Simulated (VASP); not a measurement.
Input of a VASP 6.6.1 run:

The input POSCAR:

```
Zn
1.0
    2.5781798238      0.0000000000      0.0000000000
   -1.2890899119      2.2327692229      0.0000000000
    0.0000000000      0.0000000000      9.6269860542
Zn
4
Direct
    0.0000000000      0.0000000000      1.0000000000
    0.0000000000      1.0000000000      0.5000000000
    0.3333333333      0.6666666667      0.2500000000
    0.6666666667      0.3333333333      0.7500000000
```

The input INCAR.step1:

```
  PREC = Accurate
  ENCUT = 520
  ISMEAR = -1
  SIGMA = 0.1
  LREAL = False
  LASPH = True
  NELM = 80
  NBANDS = 32
  GGA = PE
  ALGO = Normal
  EDIFF = 1E-4
  LWAVE = True
  LCHARG = False
```

File INCAR.step2:

```
  PREC = Accurate
  ENCUT = 520
  EDIFF = 1E-6
  ISMEAR = -1
  SIGMA = 0.1
  LREAL = False
  LASPH = True
  NELM = 80
  ALGO = Normal
  ISIF = 2
  LWAVE = False
  LCHARG = False
  METAGGA = R2SCAN
  LMIXTAU = True
  NBANDS = 32
  ISTART = 1
```

The input KPOINTS:

```
regular mesh
0
Gamma
  16 16 4
```

Potentials or basis: VASP PAW PBE potentials, release 64 (Zn).

Command:

```sh
$ cat potpaw_PBE.64/Zn/POTCAR > POTCAR
$ cp INCAR.step1 INCAR
$ mpirun -np 1 vasp_std > vasp.out
$ cp INCAR.step2 INCAR
$ mpirun -np 1 vasp_std > vasp.out
```

Problem. What does it give for the band gap on the k mesh?

Solution. Zero (bands 24 and 25 overlap by 4.50 eV).

Problem. What does it give for the pressure?

Solution. 4.6 GPa.

Stress tensor (GPa, compression positive):
```
5.44 0.00 0.00
0.00 5.44 0.00
0.00 0.00 2.84
```

Caveat: the cell stands under pressure; the PAW data sets were made with another functional, which shifts forces and pressure a little.

The r2SCAN single point behind this (4 atoms in its input) took 4.2 min (wall time) on one MPI rank of Intel Xeon 6975P-C (Granite Rapids). The host was shared with other jobs, which can slow a run.
